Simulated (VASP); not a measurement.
**SnTe: single point with r2SCAN**

SnTe:

```
Sn Te
1.0
     6.36849    0.00000    0.00000
     0.00000    6.36849    0.00000
     0.00000    0.00000    6.36849
Sn Te
4 4
Direct
  0.00000 0.00000 0.00000
  0.00000 0.50000 0.50000
  0.50000 0.00000 0.50000
  0.50000 0.50000 0.00000
  0.50000 0.50000 0.50000
  0.00000 0.00000 0.50000
  0.00000 0.50000 0.00000
  0.50000 0.00000 0.00000
```

```
Program                : VASP 6.6.1
Task                   : single point
Functional             : r2SCAN
Potentials or basis    : VASP PAW PBE potentials, release 64 (Sn_d, Te)
Cutoff                 : 550 eV
k mesh                 : 4 × 4 × 4
Occupations            : methfessel-paxton, width 0.01 eV
Spin                   : no spin polarisation
Dipole correction      : no
Further INCAR settings : ALGO = Normal; EDIFF = 1e-06; NBANDS = 50
```

* Pressure: 0.0 GPa
* Band gap on the k mesh: 0.13 eV

Levels at points of the mesh, in eV from the valence-band top:
```csv
k point,band 38,band 39,band 40,band 41,band 42,band 43
"(0.00, 0.00, 0.00)",-2.40,-2.40,-2.40,2.44,2.44,2.44
"(0.50, 0.00, 0.00)",-2.18,-1.03,-1.03,0.84,0.84,1.99
"(0.50, 0.50, 0.00)",-1.10,-1.10,-1.10,0.84,0.84,0.84
"(0.50, 0.50, 0.50)",0.00,0.00,0.00,0.13,0.13,0.13
```

Wall time 16 min on 1 thread of Oxide Virtual Turin-like Processor, on a shared host, peak memory 0.41 GiB.

Caveat: semilocal functionals underestimate gaps, and a narrow one can read as zero; the PAW data sets were made with another functional, which shifts forces and pressure a little; spin-orbit coupling is left out, which moves the levels of the heavy elements. A k mesh can miss the band edges.
